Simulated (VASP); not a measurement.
# Ti6C in VASP: relaxation of the atoms with PBE

Aim: the relaxation of the atoms of Ti6C with PBE.

All numbers are computed with VASP 6.6.1; they aren't measurements. Logs are shortened: lines on timing, memory, paths and dates and some standing lists are left out, and cuts for length are marked.

### Step 1. The cell of the first run

The cell holds a slab with vacuum, 7 atoms: a = 4.604 Å, b = 4.604 Å, c = 19.997 Å, α = 90.00°, β = 90.00°, γ = 120.00°.

### Step 2. Relaxation of the atoms, PBE

Contents of INCAR:

```
SYSTEM = Ti6C
  PREC = Accurate
  ENCUT = 520
  EDIFF = 1E-7
  ISMEAR = 0
  SIGMA = 0.1
  LREAL = .False.
  LASPH = .True.
  NELM = 60
  ALGO = Normal
  ISIF = 2
  LWAVE = .False.
  LCHARG = .False.
  LDIPOL = .True.
  IDIPOL = 3
  DIPOL = 0.5 0.5 0.345
  GGA = PE
  IBRION = 2
  NSW = 36
  EDIFFG = -0.025
```

Contents of KPOINTS:

```
regular mesh
0
Gamma
  6 6 1
  0 0 0
```

Contents of POSCAR:

```
Ti6C
1.0
    4.6037402166      0.0000000000      0.0000000000
   -2.3018701083      3.9869559800      0.0000000000
    0.0000000000      0.0000000000     19.9968207969
Ti C
6 1
Selective dynamics
Direct
    0.6666666667      0.3333333333      0.2000317971  F F F
    0.3333333333      0.6666666667      0.2470259940  F F F
    0.0000000000      0.0000000000      0.2940201911  F F F
    0.6666666667      0.3333333333      0.3353091166  F F F
    0.3333333333      0.6666666667      0.3717707096  F F F
    0.0000000000      0.0000000000      0.4249085834  F F F
    0.0000000000      0.0000000000      0.5429273437  F F T
```

Potentials or basis: VASP PAW PBE potentials, release 64 (Ti_sv, C).

On the command line:

```bash
$ cat potpaw_PBE.64/Ti_sv/POTCAR potpaw_PBE.64/C/POTCAR > POTCAR
$ mpirun -np 1 vasp_std > vasp.out
```

OUTCAR:

```text
SYSTEM = Ti6C
   PREC = Accurate
   ENCUT = 520
   EDIFF = 1E-7
   ISMEAR = 0
   LREAL = .False.
   LASPH = .True.
   NELM = 60
   ISIF = 2
   GGA = PE
   IBRION = 2
   NSW = 36
   EDIFFG = -0.025

 ion  position               nearest neighbor table
   1  0.667  0.333  0.200-   4 2.71   2 2.82   2 2.82   2 2.82
   2  0.333  0.667  0.247-   5 2.49   1 2.82   1 2.82   1 2.82   3 2.82   3 2.82   3 2.82
   3  0.000  0.000  0.294-   6 2.62   4 2.78   4 2.78   4 2.78   2 2.82   2 2.82   2 2.82
   4  0.667  0.333  0.335-   1 2.71   5 2.76   5 2.76   5 2.76   3 2.78   3 2.78   3 2.78
   5  0.333  0.667  0.372-   2 2.49   4 2.76   4 2.76   4 2.76   6 2.86   6 2.86   6 2.86
   6  0.000  0.000  0.425-   7 2.36   3 2.62   5 2.86   5 2.86   5 2.86
   7  0.000  0.000  0.543-   6 2.36

  LATTYP: Found a hexagonal cell.
 ALAT       =     4.6037402166
 C/A-ratio  =     4.3436032131

  Lattice vectors:

 A1 = (   4.6037402166,   0.0000000000,   0.0000000000)
 A2 = (  -2.3018701083,   3.9869559800,   0.0000000000)
 A3 = (   0.0000000000,   0.0000000000,  19.9968207969)

Analysis of symmetry for initial positions (statically):
=====================================================================
 Subroutine PRICEL returns:
 Original cell was already a primitive cell.

 Routine SETGRP: Setting up the symmetry group for a
 hexagonal supercell.

 Subroutine GETGRP returns: Found  6 space group operations
 (whereof  6 operations were pure point group operations)
 out of a pool of 24 trial point group operations.

The static configuration has the point symmetry C_3v.

Analysis of symmetry for dynamics (positions and initial velocities):
=====================================================================
 Subroutine PRICEL returns:
 Original cell was already a primitive cell.

 Routine SETGRP: Setting up the symmetry group for a
 hexagonal supercell.

 Subroutine GETGRP returns: Found  6 space group operations
 (whereof  6 operations were pure point group operations)
 out of a pool of 24 trial point group operations.

The dynamic configuration has the point symmetry C_3v.

Analysis of constrained symmetry for selective dynamics:
=====================================================================
 Subroutine PRICEL returns:
 Original cell was already a primitive cell.

 Routine SETGRP: Setting up the symmetry group for a
 hexagonal supercell.

 Subroutine GETGRP returns: Found  6 space group operations
 (whereof  6 operations were pure point group operations)
 out of a pool of 24 trial point group operations.

The constrained configuration has the point symmetry C_3v.

 Subroutine INISYM returns: Found  6 space group operations
 (whereof  6 operations are pure point group operations),
 and found     1 'primitive' translations

----------------------------------------------------------------------------------------

                                     Primitive cell

  volume of cell :     367.0398

  direct lattice vectors                    reciprocal lattice vectors
     4.603740217  0.000000000  0.000000000     0.217214689  0.125408959  0.000000000
    -2.301870108  3.986955980  0.000000000     0.000000000  0.250817918  0.000000000
     0.000000000  0.000000000 19.996820797     0.000000000  0.000000000  0.050007949

  length of vectors
     4.603740217  4.603740217 19.996820797     0.250817918  0.250817918  0.050007949

  position of ions in fractional coordinates (direct lattice)
     0.666666667  0.333333333  0.200031797
     0.333333333  0.666666667  0.247025994
     0.000000000  0.000000000  0.294020191
     0.666666667  0.333333333  0.335309117
     0.333333333  0.666666667  0.371770710
     0.000000000  0.000000000  0.424908583
     0.000000000  0.000000000  0.542927344

  ion indices of the primitive-cell ions
   primitive index   ion index
                 1           1
                 2           2
                 3           3
                 4           4
                 5           5
                 6           6
                 7           7

----------------------------------------------------------------------------------------

 KPOINTS: regular mesh

Automatic generation of k-mesh.
 Grid dimensions read from file:
 generate k-points for:    6    6    1

 Generating k-lattice:

  Cartesian coordinates                     Fractional coordinates (reciprocal lattice)
     0.036202448  0.020901493  0.000000000     0.166666667  0.000000000  0.000000000
     0.000000000  0.041802986  0.000000000     0.000000000  0.166666667  0.000000000
     0.000000000  0.000000000  0.050007949     0.000000000  0.000000000  1.000000000

  Length of vectors
     0.041802986  0.041802986  0.050007949

  Shift w.r.t. Gamma in fractional coordinates (k-lattice)
     0.000000000  0.000000000  0.000000000

 Subroutine IBZKPT returns following result:
 ===========================================

 Found      7 irreducible k-points:

 Following reciprocal coordinates:
            Coordinates               Weight
  0.000000  0.000000  0.000000      1.000000
  0.166667  0.000000  0.000000      6.000000
  0.333333  0.000000  0.000000      6.000000
  0.500000  0.000000  0.000000      3.000000
  0.166667  0.166667  0.000000      6.000000
  0.333333  0.166667  0.000000     12.000000
  0.333333  0.333333  0.000000      2.000000
   k-points           NKPTS =      7   k-points in BZ     NKDIM =      7   number of bands    NBANDS=     45
   number of dos      NEDOS =    301   number of ions     NIONS =      7
   total plane-waves  NPLWV = 194400
   dimension x,y,z NGX =    36 NGY =   36 NGZ =  150
   dimension x,y,z NGXF=    72 NGYF=   72 NGZF=  300
   ions per type =               6   1
   NGX,Y,Z   is equivalent  to a cutoff of  13.00, 13.00, 12.47 a.u.
   NGXF,Y,Z  is equivalent  to a cutoff of  26.00, 26.00, 24.94 a.u.
 SYSTEM =  Ti6C
   PREC   = accura    normal or accurate (medium, high low for compatibility)
   ISTART =      0    job   : 0-new  1-cont  2-samecut
   ICHARG =      2    charge: 1-file 2-atom 10-const
   ISPIN  =      1    spin polarized calculation?
   LNONCOLLINEAR =      F non collinear calculations
   LSORBIT =      F    spin-orbit coupling
   LASPH  =      T    aspherical Exc in radial PAW
   ENCUT  =  520.0 eV  38.22 Ry    6.18 a.u.   8.56  8.56 37.18*2*pi/ulx,y,z
   NELM   =     60;   NELMIN=  2; NELMDL= -5     # of ELM steps
   EDIFF  = 0.1E-06   stopping-criterion for ELM
   LREAL  =      F    real-space projection
   EDIFFG = -.3E-01   stopping-criterion for IOM
   NSW    =     36    number of steps for IOM
   IBRION =      2    ionic relax: 0-MD 1-quasi-New 2-CG
   NFREE  =      1    steps in history (QN), initial steepest desc. (CG)
   ISIF   =      2    stress and relaxation
   ISYM   =      2    0-nonsym 1-usesym 2-fastsym
   POTIM  = 0.5000    time-step for ionic-motion
   TEBEG  =    0.0;   TEEND  =   0.0 temperature during run
   PSTRESS=    0.0 pullay stress
   NELECT =      76.0000    total number of electrons
   NUPDOWN=      -1.0000    fix difference up-down
   EMIN   =  10.00;   EMAX   =-10.00  energy-range for DOS
   EFERMI =   0.00;   METHOD = LEGACY
   ISMEAR =     0;   SIGMA  =   0.10  broadening in eV -4-tet -1-fermi 0-gaus
   EFERMI_NEDOS =   21; number of points for ismear=-14 and -15
   IALGO  =     38    algorithm
   IMIX   =      4    mixing-type and parameters
     AMIX     =   0.40;   BMIX     =  1.00
     AMIX_MAG =   1.60;   BMIX_MAG =  1.00
  volume/ion in A,a.u.               =      52.43       353.84
  Fermi-wavevector in a.u.,A,eV,Ry     =   0.968519  1.830236 12.762669  0.938030
  Thomas-Fermi vector in A             =   2.098495
   LORBIT       =      0    0 simple, 1 ext, 2 COOP (PROOUT), +10 PAW based schemes
   GGA     = PE    functional components
   LHFCALC =     F    Hartree Fock is set to
   AEXX    =    0.0000 exact exchange contribution
   IVDW    =     0    specifies the selected vdW correction
   LEPSILON=     F    determine dielectric tensor
   LRPA    =     F    only Hartree local field effects (RPA)
 conjugate gradient relaxation of ions
 non-spin polarized calculation
 Gauss-broadening in eV      SIGMA  =   0.10
  energy-cutoff  :      520.00
  volume of cell :      367.04
 maximum number of plane-waves:      9981
 NGX is ok and might be reduce to    36

--------------------------------------- Ionic step        1  -------------------------------------------

 number of electron      75.9999981 magnetization

 Free energy of the ion-electron system (eV)
  ---------------------------------------------------
  ext. energy  EPLUGINS =         0.00000000
  ---------------------------------------------------
  free energy    TOTEN  =       -44.91872259 eV

  energy without entropy =      -44.83713007  energy(sigma->0) =      -44.87792633

------------------------ aborting loop because EDIFF is reached ----------------------------------------

  FORCE on cell =-STRESS in cart. coord.  units (eV):
  Direction    XX          YY          ZZ          XY          YZ          ZX
  --------------------------------------------------------------------------------------
  -------------------------------------------------------------------------------------
  Total       -3.3440591     -3.3440591     -6.4728227     -0.0000000      0.0000000     -0.0000000
  in kB      -14.5972595    -14.5972595    -28.2547252     -0.0000000      0.0000000     -0.0000000
  external PRESSURE =     -19.1497480 kB  Pullay stress =       0.0000000 kB
[... 145 lines left out ...]
  FREE ENERGIE OF THE ION-ELECTRON SYSTEM (eV)
  ---------------------------------------------------
  free  energy   TOTEN  =       -45.8541626941 eV

  energy  without entropy=      -45.7637244303  energy(sigma->0) =      -45.80894356

 dipolmoment           0.000000      0.000000     -0.160759 electrons x Angstroem

--------------------------------------- Ionic step        5  -------------------------------------------

 number of electron      75.9999982 magnetization

------------------------ aborting loop because EDIFF is reached ----------------------------------------

  FORCE on cell =-STRESS in cart. coord.  units (eV):
  Direction    XX          YY          ZZ          XY          YZ          ZX
  --------------------------------------------------------------------------------------
  -------------------------------------------------------------------------------------
  Total       -2.2040272     -2.2040272     -0.2795150      0.0000000      0.0000000     -0.0000000
  in kB       -9.6208697     -9.6208697     -1.2201199      0.0000000      0.0000000     -0.0000000
  external PRESSURE =      -6.8206198 kB  Pullay stress =       0.0000000 kB
[... 67 lines left out ...]
  energy  without entropy=      -45.8134347627  energy(sigma->0) =      -45.85766512

--------------------------------------- Ionic step        7  -------------------------------------------

 number of electron      75.9999982 magnetization

 dipolmoment           0.000000      0.000000      0.333404 electrons x Angstroem

 Free energy of the ion-electron system (eV)
  ---------------------------------------------------
  ext. energy  EPLUGINS =         0.00000000
  ---------------------------------------------------
  free energy    TOTEN  =       -45.90191854 eV

  energy without entropy =      -45.81350722  energy(sigma->0) =      -45.85771288

 E-fermi :  -0.9738     XC(G=0):  -4.6601

 val. band max:       -0.9824501453   @ k =   0.5000   0.0000   0.0000
 cond. band min:      -0.9644225043   @ k =   0.1667   0.1667   0.0000
 fundamental gap:      0.0180276410
 Fermi energy:        -0.9738301213

 k-point     1 :       0.0000    0.0000    0.0000
  band No.  band energies     occupation
      1     -58.0938      2.00000
      2     -57.6053      2.00000
      3     -57.4973      2.00000
      4     -57.4205      2.00000
      5     -57.2977      2.00000
      6     -57.0432      2.00000
[... 325 lines left out ...]
     44      -0.4564      0.00000
     45      -0.0556      0.00000

------------------------ aborting loop because EDIFF is reached ----------------------------------------

 vacuum level on the upper side and lower side of the slab       (xc-potential included)         1.524        -1.735

  FORCE on cell =-STRESS in cart. coord.  units (eV):
  Direction    XX          YY          ZZ          XY          YZ          ZX
  --------------------------------------------------------------------------------------
  -------------------------------------------------------------------------------------
  Total       -2.1778265     -2.1778265     -0.0437930      0.0000000      0.0000000     -0.0000000
  in kB       -9.5065002     -9.5065002     -0.1911621      0.0000000      0.0000000     -0.0000000
  external PRESSURE =      -6.4013875 kB  Pullay stress =       0.0000000 kB

 VOLUME and BASIS-vectors are now :
 -----------------------------------------------------------------------------
  energy-cutoff  :      520.00
  volume of cell :      367.04
      direct lattice vectors                 reciprocal lattice vectors
     4.603740217  0.000000000  0.000000000     0.217214689  0.125408959  0.000000000
    -2.301870108  3.986955980  0.000000000     0.000000000  0.250817918  0.000000000
     0.000000000  0.000000000 19.996820797     0.000000000  0.000000000  0.050007949
[... 13 lines left out ...]
  FREE ENERGIE OF THE ION-ELECTRON SYSTEM (eV)
  ---------------------------------------------------
  free  energy   TOTEN  =       -45.9019185356 eV

  energy  without entropy=      -45.8135072240  energy(sigma->0) =      -45.85771288

 reached required accuracy - stopping structural energy minimisation

 vacuum level on the upper side and lower side of the slab         5.614         2.261
```

Wall time 23 min (1 thread of Intel Xeon Platinum 8559C (Emerald Rapids), shared host); peak memory 0.52 GiB.

What came out:

* Free energy: -45.9019 eV
* Energy gained by relaxing: 140.5 meV/atom
* Ionic steps: 7
* Band gap on the k mesh: zero (bands 38 and 39 overlap by 0.09 eV)

The path:
```tsv
step	energy change (eV)	largest force on free atoms (eV/Å)	pressure (GPa)
1	0.0000	2.5173	-1.91
2	-0.3024	2.4392	-1.79
3	-0.9659	0.6413	-0.88
4	-0.9354	1.2948	-0.20
5	-0.9827	0.1191	-0.68
6	-0.9832	0.0254	-0.63
7	-0.9832	0.0030	-0.64
```

Final structure:
```
Ti C
1.0
     4.60374    0.00000    0.00000
    -2.30187    3.98696    0.00000
     0.00000    0.00000   19.99682
Ti C
6 1
Direct
  0.66667 0.33333 0.20003
  0.33333 0.66667 0.24703
  0.00000 0.00000 0.29402
  0.66667 0.33333 0.33531
  0.33333 0.66667 0.37177
  0.00000 0.00000 0.42491
  0.00000 0.00000 0.51606
```

Levels at points of the mesh, in eV from the Fermi level:
```csv
k point,band 36,band 37,band 38,band 39,band 40,band 41
"(0.00, 0.00, 0.00)",-0.28,-0.11,-0.11,0.05,0.05,0.13
"(0.50, 0.00, 0.00)",-0.45,-0.26,-0.11,-0.01,0.13,0.13
```
